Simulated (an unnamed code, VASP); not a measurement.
## InH in VASP and in the unnamed code

File INCAR:

```
SYSTEM = InH
PREC = Accurate
ENCUT = 600
EDIFF = 1E-6
ISMEAR = 0
SIGMA = 0.1
LREAL = .FALSE.
LASPH = .TRUE.
NELM = 100
ALGO = Normal
ISIF = 3
LWAVE = .FALSE.
LCHARG = .FALSE.
GGA = PE
IBRION = 2
NSW = 100
EDIFFG = -0.01
```

KPOINTS

```
Automatic mesh
0
G
  20 20 20
  0 0 0
```

POSCAR

```
InH
1.0
    0.0000000000      2.5085040408      2.5085040408
    2.5085040408      0.0000000000      2.5085040408
    2.5085040408      2.5085040408      0.0000000000
In H
1 1
Direct
    0.0000000000      0.0000000000      0.0000000000
    0.5000000000      0.5000000000      0.5000000000
```

Input for the unnamed code:

```yaml
crystal:
  lattice:
    - [0.0, 2.5085040408, 2.5085040408]
    - [2.5085040408, 0.0, 2.5085040408]
    - [2.5085040408, 2.5085040408, 0.0]
  atoms:
    - { symbol: In, position: [0.0, 0.0, 0.0] }
    - { symbol: H, position: [0.5, 0.5, 0.5] }
basis:
  ecutwfc: 420
kpoints:
  mp_grid: { grid: [20, 20, 20] }
hamiltonian:
  xc: pbe
scf:
  occupations: { method: gaussian, width: 0.1 }
output:
  forces: true
  stress: true
  eigenvalues: true
relax:
  adjacent_minimum: "off"
  f_tol: 0.01
  max_steps: 80
  cell: { stress_tol: 0.05 }
```

Alike in both runs: task relaxation of cell and atoms; functional PBE; k mesh 20 × 20 × 20; occupations gaussian, width 0.1 eV; no spin polarisation.

|  | VASP | unnamed code |
| --- | --- | --- |
| version | VASP 6.6.1 | unnamed code |
| potentials or method | VASP PAW PBE potentials, release 64 (In_d, H) | scalar-relativistic, plane waves, PAW |
| plane-wave cutoff (eV) | 600 | 420 |
| valence electrons in the cell | 14 | 14 |

VASP gave:

| Item | Value |
| --- | --- |
| gap on the k mesh at the Fermi level, each at its own relaxed structure (eV) | none |
| relaxed volume (Å³/atom) | 15.90 |
| relaxed length of the cell vector where the two differ most in proportion (Å) | 3.556 |

**Question.** Estimate the unnamed code's values.

**Answer.** gap on the k mesh at the Fermi level, each at its own relaxed structure (eV): none; relaxed volume (Å³/atom): 15.89; relaxed length of the cell vector where the two differ most in proportion (Å): 3.556.

A gap of «none» marks a metal or a gap that the smearing closes.

Cost of the runs:

|  | VASP | unnamed code |
| --- | --- | --- |
| wall time | not given | 21 s |
| run on | 1 core | 1 thread |
| processor | Intel Xeon 8259CL | Arm Neoverse V1 |
| launch command | `mpirun -np 1 vasp_std > vasp.out` | `dft run input.yaml --threads 1 --pin off --max-ram 2560MiB --backend cpu --events-out ev --progress --plain --runs-dir out` |

Each run was timed once on a shared host, so it is rough. The unnamed code's time covers its whole relaxation, of 4 steps. The unnamed code was a development build.
